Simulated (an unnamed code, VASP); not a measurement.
Two plane-wave programs on Sn2AuO2

```
Sn O Au
1.0
     3.82017    0.00000    0.00000
     0.00000    3.82017    0.00000
     0.00000    0.00000   19.36304
Sn O Au
2 2 1
Cartesian
  1.9101 0.0000 4.0000
  0.0000 1.9101 6.3630
  0.0000 0.0000 5.1815
  1.9101 1.9101 5.1815
  0.0000 1.9101 9.3630
```

Alike in both runs: task single point; functional PBE; dispersion D3(BJ); k mesh 7 × 7 × 1; occupations gaussian, width 0.05 eV; collinear spin.

```csv
,VASP,unnamed code
version,VASP 6.6.1,unnamed code
potentials or method,"VASP PAW PBE potentials, release 64 (Sn_d, O, Au)","scalar-relativistic, plane waves, PAW"
plane-wave cutoff (eV),520,420
valence electrons in the cell,51,59
```

The unnamed code gave:

| Item | Value |
| --- | --- |
| gap on the k mesh at the Fermi level (eV) | none |
| rms of the force components (eV/Å) | 0.223 |
| net moment per atom (μB) | 0.00 |
| work function, face that differs most (eV) | 3.70 |

Q: Estimate VASP's values.

A: gap on the k mesh at the Fermi level (eV): none; rms of the force components (eV/Å): 0.235; net moment per atom (μB): 0.00; work function, face that differs most (eV): 3.71.

A gap of «none» marks a metal or a gap that the smearing closes. VASP's potentials hold 51 valence electrons a cell and the unnamed code's 59, so a difference there can come from the potentials and not from the codes. The unnamed code's warnings: seeded moment not kept, stability check not made.

Spin-orbit coupling is off throughout.

Cost of the runs:

|  | VASP | unnamed code |
| --- | --- | --- |
| wall time | not given | 29 s |
| run on | 1 core | 1 thread |
| processor | Intel Xeon 8259CL | AMD EPYC 7R43 (Zen 3) |
| launch command | `mpirun -np 1 vasp_std > vasp.out` | `dft run input.yaml --threads 1 --pin off --max-ram 3072MiB --backend cpu --events-out ev --progress --plain --runs-dir out` |

Each run was timed once on a host shared with other jobs, which can slow it. A run may also have computed things that aren't shown. The unnamed code was a development build.
